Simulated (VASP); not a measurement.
Here is a VASP 6.6.1 calculation.

File INCAR:

```
PREC = Accurate
ENCUT = 520
EDIFF = 1E-7
ISMEAR = 0
SIGMA = 0.02
LREAL = F
LASPH = T
NELM = 120
ALGO = Normal
ISIF = 2
LWAVE = F
LCHARG = F
GGA = PE
IBRION = 2
NSW = 60
EDIFFG = -0.002
GGA_COMPAT = F
NELMIN = 4
```

The input KPOINTS:

```
regular mesh
0
Gamma
  6 6 6
```

The input POSCAR:

```
MgS
1.0
    0.0163444414      2.6249172858      2.6085728444
    2.6249172858      0.0163444414      2.6085728444
    2.6412617272      2.6412617272      0.0000000000
Mg S
1 1
Direct
    0.0000000000      0.0000000000      0.0000000000
    0.5000000000      0.5000000000      0.5000000000
```

Potentials or basis: VASP PAW PBE potentials, release 64 (Mg, S).

Launch:

```bash
$ cat potpaw_PBE.64/Mg/POTCAR potpaw_PBE.64/S/POTCAR > POTCAR
$ mpirun -np 1 vasp_std > vasp.out
```

Task: What does it give for the band gap on the k mesh?

Result: 2.64 eV (least direct gap 3.48 eV).

Stress tensor (GPa, compression positive):
```
-0.83 -0.66  0.00
-0.66 -0.83  0.00
 0.00  0.00 -0.26
```

Caveat: the cell differs from its parent crystal (strained cell). A k mesh can miss the band edges.

Run time: the PBE relaxation behind this (2 atoms in its input) took 11 s of wall time on one MPI rank of Intel Xeon 8481C. The host was shared, so the time is rough.
